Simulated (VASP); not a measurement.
Wanted: the native input for a VASP 6.6.1 run.

```yaml
Task: single point
Functional: PBE
Potentials_or_basis: VASP PAW PBE potentials, release 64 (Fe, Ni)
Cutoff: 520 eV
k_mesh: 12 × 12 × 12
Occupations: gaussian, width 0.05 eV
Spin: collinear spin, ferromagnetic start
Starting_moments: "[3.23, 0.75, 0.75, 0.75] μB"
Dipole_correction: no
Further_INCAR_settings: ALGO = Fast; EDIFF = 1e-06; NBANDS = 31
```

The structure of FeNi3 lies in POSCAR:

```
FeNi3
1.0
    3.5900005533      0.0000000000      0.0000000000
    0.0000000000      3.5900005533      0.0000000000
    0.0000000000      0.0000000000      3.5900005533
Fe Ni
1 3
Direct
    0.0000000000      0.0000000000      0.0000000000
    0.0000000000      0.5000000000      0.5000000000
    0.5000000000      0.0000000000      0.5000000000
    0.5000000000      0.5000000000      0.0000000000
```

One way to write it, as run:

INCAR

```
PREC = Accurate ; ENCUT = 520
EDIFF = 1E-6 ; ISMEAR = 0
SIGMA = 0.05 ; LREAL = F
LASPH = T ; NELM = 150
ALGO = Fast ; ISIF = 2
LWAVE = F ; LCHARG = F
ISPIN = 2 ; MAGMOM = 3.23 0.75 0.75 0.75
LORBIT = 11 ; LMAXMIX = 4
GGA = PE ; NBANDS = 31
```

KPOINTS

```
regular mesh
0
Gamma
  12 12 12
```

Potentials or basis: VASP PAW PBE potentials, release 64 (Fe, Ni).

The run is started by

```console
$ cat potpaw_PBE.64/Fe/POTCAR potpaw_PBE.64/Ni/POTCAR > POTCAR
$ mpirun -np 1 vasp_std > vasp.out
```

It gave:

```yaml
Pressure: -7.0 GPa
Net_moment: 4.81 μB per cell
Site_moments: Fe +2.95; Ni +0.64 μB
Valence_electrons_inside_the_program's_atomic_spheres: Fe 7.01; Ni 9.27
```

Caveat: the cell stands under tension.

It took 2.9 min on 1 thread of Intel Xeon 8481C, with other jobs on the host, peak memory 0.3 GiB.
